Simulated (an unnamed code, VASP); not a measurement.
# Cs3Sb4Se: VASP beside the unnamed code

```
Cs Sb Se
1.0
     7.19723    0.00000    0.00000
     0.00000    7.19723    0.00000
     0.00000    0.00000    7.19723
Cs Sb Se
3 4 1
Direct
  0.00000 0.00000 0.50000
  0.00000 0.50000 0.00000
  0.50000 0.00000 0.00000
  0.00000 0.00000 0.00000
  0.50000 0.50000 0.00000
  0.50000 0.00000 0.50000
  0.00000 0.50000 0.50000
  0.50000 0.50000 0.50000
```

Change from the starting cell: species swapped into the Ba3SnS4 type (Pm-3m, No. 221).

Alike in both runs: functional PBE; k mesh 6 × 6 × 6; occupations gaussian, width 0.1 eV; no spin polarisation.

The unnamed code relaxed the structure, and its values are those at the end. VASP's run is a single point on that final structure, the one shown.

|  | VASP | unnamed code |
| --- | --- | --- |
| version | VASP 6.6.1 | unnamed code |
| potentials or method | VASP PAW PBE potentials, release 64 (Cs_sv, Sb, Se) | scalar-relativistic, plane waves, PAW |
| plane-wave cutoff (eV) | 520 | 420 |
| valence electrons in the cell | 53 | 103 |

```csv
,VASP,unnamed code,unnamed code less VASP
gap on the k mesh at the Fermi level (eV),none,none,-
pressure (GPa),0.0,0.0,-0.01
```

A gap of «none» marks a metal or a gap that the smearing closes. The functional is the same, so the differences come from potentials, cutoffs and numerics. VASP's potentials hold 53 valence electrons a cell and the unnamed code's 103, so a difference there can come from the potentials and not from the codes.

Neither program's run includes spin-orbit coupling.

How long it took:

|  | VASP | unnamed code |
| --- | --- | --- |
| wall time | not given | 155 s |
| run on | 1 core | 1 thread |
| processor | Intel Xeon 6975P-C (Granite Rapids) | Arm Neoverse V2 |
| launch command | `mpirun -np 1 vasp_std > vasp.out` | `dft run input.yaml --threads 1 --pin off --max-ram 2048MiB --backend cpu --events-out ev --progress --plain --runs-dir out` |

Each run was timed once on a host shared with other jobs, which can slow it. The unnamed code's time covers its whole relaxation, of 5 steps. The unnamed code was a development build.
